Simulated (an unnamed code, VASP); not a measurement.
## Two plane-wave programs on WS2

```
CELL_PARAMETERS angstrom
3.11671 0.00000 0.00000
-1.55835 2.69915 0.00000
0.00000 0.00000 30.83257
ATOMIC_POSITIONS crystal
W 0.33333 0.66667 0.29190
S 0.66667 0.33333 0.34319
S 0.66667 0.33333 0.24061
```

Change from the starting cell: hydrostatic strain -2.0%.

Alike in both runs: task single point; functional PBE; k mesh 12 × 12 × 1; occupations fermi-dirac, width 0.02 eV; no spin polarisation.

|  | VASP | unnamed code |
| --- | --- | --- |
| version | VASP 6.6.1 | unnamed code |
| potentials or method | VASP PAW PBE potentials, release 64 (W_sv, S) | plane waves, PAW |
| plane-wave cutoff (eV) | 520 | 420 |
| valence electrons in the cell | 26 | 26 |

The unnamed code gave:

```
gap on the k mesh at the Fermi level (eV) : 1.96
rms of the force components (eV/Å)        : 0.146
```

Problem. What did VASP give for the same quantities?

Solution. gap on the k mesh at the Fermi level (eV): 1.96; rms of the force components (eV/Å): 0.148.

Atom by atom the forces differ by 0.002 eV/Å (rms over components).

Neither program's run includes spin-orbit coupling.

Run times:

|  | VASP | unnamed code |
| --- | --- | --- |
| wall time | not given | 3.5 s |
| run on | 1 core | 4 threads |
| processor | Intel Xeon Platinum 8559C (Emerald Rapids) | Arm Neoverse V2 |
| launch command | `mpirun -np 1 vasp_std > vasp.out` | `dft run input.yaml --threads 4 --pin off --max-ram 5529MiB --backend cpu --events-out ev --progress --plain --runs-dir out` |

Each run was timed once on a shared host, so it is rough. A time includes anything else that the run computed. The unnamed code was a development build. These times show the scale of the cost.
